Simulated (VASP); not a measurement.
## Sb: single point with PBE

Crystal: Sb.

```
Sb
1.0
     0.00000    2.39571    2.39571
     2.39571    0.00000    2.39571
     2.39571    2.39571    0.00000
Sb
1
Direct
  0.00000 0.00000 0.00000
```

This isn't the form of Sb at room conditions, which is rhombohedral.

```json
{"Program": "VASP 6.6.1", "Task": "single point", "Functional": "PBE", "Potentials or basis": "VASP PAW PBE potentials, release 64 (Sb)", "Cutoff": "520 eV", "k mesh": "16 × 16 × 16", "Occupations": "fermi-dirac, width 0.05 eV", "Spin": "no spin polarisation"}
```

```
Pressure               : -0.1 GPa
Band gap on the k mesh : zero (an odd number of electrons rules out a gap without spin polarisation)
```

Levels at points of the mesh, in eV from the Fermi level:
| k point | band 1 | band 2 | band 3 | band 4 | band 5 | band 6 | band 7 |
| --- | --- | --- | --- | --- | --- | --- | --- |
| (0.00, 0.00, 0.00) | -12.74 | 5.19 | 5.19 | 5.19 | 9.91 | 9.91 | 9.91 |
| (0.50, 0.00, 0.00) | -9.11 | -5.66 | 3.55 | 3.55 | 8.06 | 9.06 | 9.06 |
| (0.50, 0.50, 0.00) | -7.54 | -4.79 | 0.39 | 0.39 | 4.15 | 4.64 | 17.43 |

Run time: 11 s on 1 thread of Intel(R) Xeon(R) 6975P-C (Granite Rapids), on a shared host, peak memory 0.17 GiB.

Caveat: spin-orbit coupling is left out, which moves the levels of the heavy elements; an odd number of electrons without spin polarisation forces a metal; a magnetic or distorted state may lie lower.
